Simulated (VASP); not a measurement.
# BN in VASP: relaxation of the atoms with PBE+D3(BJ)

Aim: the relaxation of the atoms of BN with PBE+D3(BJ).

All numbers are computed with VASP 6.6.1; they aren't measurements. Logs are shortened: lines on timing, memory, paths and dates and some standing lists are left out, and cuts for length are marked.

## Step 1: The cell of the first run

The cell holds a slab with vacuum, 4 atoms: a = 2.509 Å, b = 2.509 Å, c = 32.600 Å, α = 90.00°, β = 90.00°, γ = 120.00°.

## Step 2: Relaxation of the atoms, PBE+D3(BJ)

INCAR

```
ALGO = Normal ; DIPOL = 0.5 0.5 0.500
EDIFF = 1E-7 ; EDIFFG = -0.01
ENCUT = 520 ; GGA = PE
GGA_COMPAT = False ; IBRION = 2
IDIPOL = 3 ; ISIF = 2
ISMEAR = 0 ; IVDW = 12
LASPH = True ; LCHARG = False
LDIPOL = True ; LREAL = False
LWAVE = False ; NELM = 120
NELMDL = -8 ; NELMIN = 4
NSW = 70 ; PREC = Accurate
SIGMA = 0.02
```

KPOINTS

```
k-points
0
Gamma
  12 12 1
```

POSCAR

```
BN
1.0
    2.5088313642      0.0000000000      0.0000000000
   -1.2544156821      2.1727116952      0.0000000000
    0.0000000000      0.0000000000     32.6000000000
B N
2 2
Selective dynamics
Direct
    0.3333333333      0.6666666667      0.4493865031  F F T
    0.1666666667      0.3333333333      0.5506134969  F F T
    0.6666666667      0.3333333333      0.4493865031  T T T
    0.8333333333      0.6666666667      0.5506134969  T T T
```

Potentials or basis: VASP PAW PBE potentials, release 64 (B, N).

Started as:

```bash
cat potpaw_PBE.64/B/POTCAR potpaw_PBE.64/N/POTCAR > POTCAR
mpirun -np 1 vasp_std > vasp.out
```

OUTCAR:

```text
EDIFF = 1E-7
   EDIFFG = -0.01
   ENCUT = 520
   GGA = PE
   IBRION = 2
   ISIF = 2
   ISMEAR = 0
   IVDW = 12
   LASPH = True
   LREAL = False
   NELM = 120
   NELMDL = -8
   NELMIN = 4
   NSW = 70
   PREC = Accurate
 IVDW          = 12

 ion  position               nearest neighbor table
   1  0.333  0.667  0.449-   3 1.45   3 1.45   3 1.45
   2  0.167  0.333  0.551-   4 1.45   4 1.45   4 1.45
   3  0.667  0.333  0.449-   1 1.45   1 1.45   1 1.45
   4  0.833  0.667  0.551-   2 1.45   2 1.45   2 1.45

  LATTYP: Found a hexagonal cell.
 ALAT       =     2.5088313642
 C/A-ratio  =    12.9940977561

  Lattice vectors:

 A1 = (   2.5088313642,   0.0000000000,   0.0000000000)
 A2 = (  -1.2544156821,   2.1727116952,   0.0000000000)
 A3 = (   0.0000000000,   0.0000000000,  32.6000000000)

Analysis of symmetry for initial positions (statically):
=====================================================================
 Subroutine PRICEL returns:
 Original cell was already a primitive cell.

 Routine SETGRP: Setting up the symmetry group for a
 hexagonal supercell.

 Subroutine GETGRP returns: Found  4 space group operations
 (whereof  2 operations were pure point group operations)
 out of a pool of 24 trial point group operations.

The static configuration has the point symmetry C_1h.
 The point group associated with its full space group is C_2h.

Analysis of symmetry for dynamics (positions and initial velocities):
=====================================================================
 Subroutine PRICEL returns:
 Original cell was already a primitive cell.

 Routine SETGRP: Setting up the symmetry group for a
 hexagonal supercell.

 Subroutine GETGRP returns: Found  4 space group operations
 (whereof  2 operations were pure point group operations)
 out of a pool of 24 trial point group operations.

The dynamic configuration has the point symmetry C_1h.
 The point group associated with its full space group is C_2h.

Analysis of constrained symmetry for selective dynamics:
=====================================================================
 Subroutine PRICEL returns:
 Original cell was already a primitive cell.

 Routine SETGRP: Setting up the symmetry group for a
 hexagonal supercell.

 Subroutine GETGRP returns: Found  4 space group operations
 (whereof  2 operations were pure point group operations)
 out of a pool of 24 trial point group operations.

The constrained configuration has the point symmetry C_1h.
 The point group associated with its full space group is C_2h.

 Subroutine INISYM returns: Found  4 space group operations
 (whereof  2 operations are pure point group operations),
 and found     1 'primitive' translations

----------------------------------------------------------------------------------------

                                     Primitive cell

  volume of cell :     177.7015

  direct lattice vectors                    reciprocal lattice vectors
     2.508831364  0.000000000  0.000000000     0.398591956  0.230127173  0.000000000
    -1.254415682  2.172711695  0.000000000     0.000000000  0.460254346  0.000000000
     0.000000000  0.000000000 32.600000000     0.000000000  0.000000000  0.030674847

  length of vectors
     2.508831364  2.508831364 32.600000000     0.460254346  0.460254346  0.030674847

  position of ions in fractional coordinates (direct lattice)
     0.333333333  0.666666667  0.449386503
     0.166666667  0.333333333  0.550613497
     0.666666667  0.333333333  0.449386503
     0.833333333  0.666666667  0.550613497

  ion indices of the primitive-cell ions
   primitive index   ion index
                 1           1
                 2           2
                 3           3
                 4           4

[... 53 lines left out ...]
   k-points           NKPTS =     43   k-points in BZ     NKDIM =     43   number of bands    NBANDS=     12
   number of dos      NEDOS =    301   number of ions     NIONS =      4
   total plane-waves  NPLWV = 100000
   dimension x,y,z NGX =    20 NGY =   20 NGZ =  250
   dimension x,y,z NGXF=    40 NGYF=   40 NGZF=  500
   ions per type =               2   2
   NGX,Y,Z   is equivalent  to a cutoff of  13.25, 13.25, 12.75 a.u.
   NGXF,Y,Z  is equivalent  to a cutoff of  26.51, 26.51, 25.50 a.u.
 SYSTEM =  unknown system
   PREC   = accura    normal or accurate (medium, high low for compatibility)
   ISTART =      0    job   : 0-new  1-cont  2-samecut
   ICHARG =      2    charge: 1-file 2-atom 10-const
   ISPIN  =      1    spin polarized calculation?
   LNONCOLLINEAR =      F non collinear calculations
   LSORBIT =      F    spin-orbit coupling
   LASPH  =      T    aspherical Exc in radial PAW
   ENCUT  =  520.0 eV  38.22 Ry    6.18 a.u.   4.66  4.66 60.61*2*pi/ulx,y,z
   NELM   =    120;   NELMIN=  4; NELMDL= -8     # of ELM steps
   EDIFF  = 0.1E-06   stopping-criterion for ELM
   LREAL  =      F    real-space projection
   EDIFFG = -.1E-01   stopping-criterion for IOM
   NSW    =     70    number of steps for IOM
   IBRION =      2    ionic relax: 0-MD 1-quasi-New 2-CG
   NFREE  =      1    steps in history (QN), initial steepest desc. (CG)
   ISIF   =      2    stress and relaxation
   ISYM   =      2    0-nonsym 1-usesym 2-fastsym
   POTIM  = 0.5000    time-step for ionic-motion
   TEBEG  =    0.0;   TEEND  =   0.0 temperature during run
   PSTRESS=    0.0 pullay stress
   NELECT =      16.0000    total number of electrons
   NUPDOWN=      -1.0000    fix difference up-down
   EMIN   =  10.00;   EMAX   =-10.00  energy-range for DOS
   EFERMI =   0.00;   METHOD = LEGACY
   ISMEAR =     0;   SIGMA  =   0.02  broadening in eV -4-tet -1-fermi 0-gaus
   EFERMI_NEDOS =   21; number of points for ismear=-14 and -15
   IALGO  =     38    algorithm
   IMIX   =      4    mixing-type and parameters
     AMIX     =   0.40;   BMIX     =  1.00
     AMIX_MAG =   1.60;   BMIX_MAG =  1.00
  volume/ion in A,a.u.               =      44.43       299.80
  Fermi-wavevector in a.u.,A,eV,Ry     =   0.733755  1.386596  7.325329  0.538396
  Thomas-Fermi vector in A             =   1.826541
   LORBIT       =      0    0 simple, 1 ext, 2 COOP (PROOUT), +10 PAW based schemes
   GGA     = PE    functional components
   LHFCALC =     F    Hartree Fock is set to
   AEXX    =    0.0000 exact exchange contribution
   IVDW    =    12    specifies the selected vdW correction
   LEPSILON=     F    determine dielectric tensor
   LRPA    =     F    only Hartree local field effects (RPA)
 conjugate gradient relaxation of ions
 non-spin polarized calculation
 Gauss-broadening in eV      SIGMA  =   0.02
  energy-cutoff  :      520.00
  volume of cell :      177.70
 maximum number of plane-waves:      4825
   NGX =  9   NGY =  9   NGZ =121

--------------------------------------- Ionic step        1  -------------------------------------------

 number of electron      16.0000000 magnetization

 Free energy of the ion-electron system (eV)
  ---------------------------------------------------
  ext. energy  EPLUGINS =         0.00000000
  ---------------------------------------------------
  free energy    TOTEN  =       -35.16047834 eV

  energy without entropy =      -35.16047834  energy(sigma->0) =      -35.16047834

------------------------ aborting loop because EDIFF is reached ----------------------------------------

 Edisp (eV)   -0.42596

 E8    (eV) :    -0.1316
[... 111 lines left out ...]
  FREE ENERGIE OF THE ION-ELECTRON SYSTEM (eV)
  ---------------------------------------------------
  free  energy   TOTEN  =       -35.5866493125 eV

  energy  without entropy=      -35.5866493125  energy(sigma->0) =      -35.58664931

[... ionic steps 4 to 15 ...]

--------------------------------------- Ionic step       16  -------------------------------------------

 number of electron      16.0000001 magnetization

------------------------ aborting loop because EDIFF is reached ----------------------------------------
[... 31 lines left out ...]
  FREE ENERGIE OF THE ION-ELECTRON SYSTEM (eV)
  ---------------------------------------------------
  free  energy   TOTEN  =       -35.5915673334 eV

  energy  without entropy=      -35.5915673334  energy(sigma->0) =      -35.59156733

 dipolmoment           0.000000      0.000000      0.000000 electrons x Angstroem

--------------------------------------- Ionic step       17  -------------------------------------------

 number of electron      16.0000000 magnetization

------------------------ aborting loop because EDIFF is reached ----------------------------------------
[... 37 lines left out ...]
--------------------------------------- Ionic step       18  -------------------------------------------

 number of electron      16.0000000 magnetization

 dipolmoment           0.000000      0.000000     -0.000000 electrons x Angstroem

 Free energy of the ion-electron system (eV)
  ---------------------------------------------------
  ext. energy  EPLUGINS =         0.00000000
  ---------------------------------------------------
  free energy    TOTEN  =       -35.18110975 eV

  energy without entropy =      -35.18110975  energy(sigma->0) =      -35.18110975

 E-fermi :  -3.9253     XC(G=0):  -2.3524

 val. band max:       -4.0558531840   @ k =   0.3333   0.3333   0.0000
 cond. band min:       0.1724530438   @ k =   0.3333   0.3333   0.0000
 fundamental gap:      4.2283062278
 Fermi energy:        -3.9253244094

 k-point     1 :       0.0000    0.0000    0.0000
  band No.  band energies     occupation
      1     -21.8686      2.00000
      2     -21.7663      2.00000
      3      -9.8127      2.00000
      4      -8.9790      2.00000
      5      -5.5327      2.00000
      6      -5.5289      2.00000
      7      -5.5250      2.00000
      8      -5.5134      2.00000
      9       0.5790      0.00000
     10       1.0816      0.00000
     11       1.6719      0.00000
     12       1.9235      0.00000
[... 331 lines left out ...]
 k-point    24 :      -0.4167    0.3333    0.0000
  band No.  band energies     occupation
      1     -19.4307      2.00000
      2     -19.3647      2.00000
      3     -11.8170      2.00000
      4     -11.7394      2.00000
      5      -8.3823      2.00000
      6      -8.3655      2.00000
      7      -6.3588      2.00000
      8      -5.7862      2.00000
      9       1.6796      0.00000
     10       2.4449      0.00000
     11       4.7995      0.00000
     12       5.6366      0.00000

 [... further k-points ...]

------------------------ aborting loop because EDIFF is reached ----------------------------------------

 vacuum level on the upper side and lower side of the slab       (xc-potential included)        -0.009        -0.009

 Edisp (eV)   -0.41051

 E8    (eV) :    -0.1262

  FORCE on cell =-STRESS in cart. coord.  units (eV):
  Direction    XX          YY          ZZ          XY          YZ          ZX
  --------------------------------------------------------------------------------------
  -------------------------------------------------------------------------------------
  Total      -0.11030    -0.08053    -0.03228     0.00000     0.06021     0.00000
  in kB      -0.99445    -0.72610    -0.29104     0.00000     0.54289     0.00000
  external pressure =       -0.67 kB  Pullay stress =        0.00 kB
[... 19 lines left out ...]
  FREE ENERGIE OF THE ION-ELECTRON SYSTEM (eV)
  ---------------------------------------------------
  free  energy   TOTEN  =       -35.5916226119 eV

  energy  without entropy=      -35.5916226119  energy(sigma->0) =      -35.59162261

 reached required accuracy - stopping structural energy minimisation

 vacuum level on the upper side and lower side of the slab         1.638         1.638
```

Wall time 25 min (1 thread of Intel Xeon 8259CL, shared host); peak memory 0.37 GiB.

Results:

```yaml
Free_energy: -35.5916 eV
Energy_gained_by_relaxing: 1.3 meV/atom
Ionic_steps: 18
Band_gap_on_the_k_mesh: 4.23 eV
Dispersion_energy_per_atom: -0.103 eV
```

The path:
| step | energy change (eV) | largest force on free atoms (eV/Å) | pressure (GPa) |
| --- | --- | --- | --- |
| 1 | 0.0000 | 0.0674 | -0.03 |
| 2 | -0.0002 | 0.0533 | -0.03 |
| 3 | -0.0002 | 0.0461 | -0.03 |
| 4 | -0.0005 | 0.0415 | -0.03 |
| 5 | -0.0011 | 0.0627 | -0.03 |
| 6 | -0.0019 | 0.1056 | -0.04 |
| 7 | -0.0016 | 0.1983 | -0.05 |
| 8 | -0.0021 | 0.1387 | -0.05 |
| 9 | -0.0022 | 0.1364 | -0.05 |
| 10 | -0.0025 | 0.1293 | -0.05 |
| 11 | -0.0030 | 0.1151 | -0.05 |
| 12 | -0.0038 | 0.0865 | -0.05 |
| 13 | -0.0049 | 0.0303 | -0.06 |
| 14 | -0.0047 | 0.0820 | -0.07 |
| 15 | -0.0051 | 0.0247 | -0.07 |
| 16 | -0.0051 | 0.0220 | -0.07 |
| 17 | -0.0052 | 0.0147 | -0.07 |
| 18 | -0.0052 | 0.0053 | -0.07 |

Final structure:
```
CELL_PARAMETERS angstrom
2.50883 0.00000 0.00000
-1.25442 2.17271 0.00000
0.00000 0.00000 32.60000
ATOMIC_POSITIONS crystal
B 0.33333 0.66667 0.44666
B 0.16667 0.33333 0.55334
N 0.66654 0.33309 0.44664
N 0.83346 0.66691 0.55336
```

Levels at points of the mesh, in eV from the valence-band top:
| k point | band 4 | band 5 | band 6 | band 7 | band 8 | band 9 | band 10 | band 11 | band 12 |
| --- | --- | --- | --- | --- | --- | --- | --- | --- | --- |
| (0.00, 0.00, 0.00) | -4.92 | -1.48 | -1.47 | -1.47 | -1.46 | 4.63 | 5.14 | 5.73 | 5.98 |
| (0.50, 0.00, 0.00) | -8.95 | -4.25 | -4.25 | -1.18 | -0.90 | 4.24 | 5.11 | 9.57 | 9.61 |
| (0.00, 0.50, 0.00) | -8.98 | -4.26 | -4.24 | -1.24 | -0.83 | 4.42 | 4.89 | 9.34 | 9.87 |
